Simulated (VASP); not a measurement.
The system is KCl.

```
K Cl
1.0
     3.77117    0.03507    0.00000
     0.03507    3.77117    0.00000
     0.00000    0.00000    3.77117
K Cl
1 1
Direct
  0.00000 0.00000 0.00000
  0.50000 0.50000 0.50000
```

This cell differs from its parent crystal: shear xy strain +1.9%.

Base run:

```yaml
Program: VASP 6.6.1
Functional: PBE
Potentials_or_basis: VASP PAW PBE potentials, release 64 (K_sv, Cl)
Cutoff: 520 eV
k_mesh: 8 × 8 × 8
Occupations: fermi-dirac, width 0.02 eV
Spin: no spin polarisation
```

Its results: band gap on the k mesh 5.03 eV (least direct gap 5.23 eV); pressure 1.1 GPa.

Question: The run is repeated on the same cell with these changes: functional from PBE to r2SCAN; occupations from fermi-dirac, width 0.02 eV to gaussian, width 0.01 eV. What comes out?

Answer: Band gap on the k mesh 5.81 eV (least direct gap 6.01 eV); pressure 0.0 GPa.

Caveats: the structure was generated, so it needn't be the stable form of KCl; the PAW data sets were made with another functional, which shifts forces and pressure a little (at least some runs).

A k mesh can miss the band edges.

Wall time of the runs with 2 atoms in the input: PBE single point, 60 s; r2SCAN single point, 3.5 min. They ran on one MPI rank of Intel Xeon Platinum 8259CL (Skylake/Cascade Lake). Launch command: `mpirun -np 1 vasp_std > vasp.out`. This isn't a like-for-like benchmark. The hosts were shared with other jobs, which can slow a run.
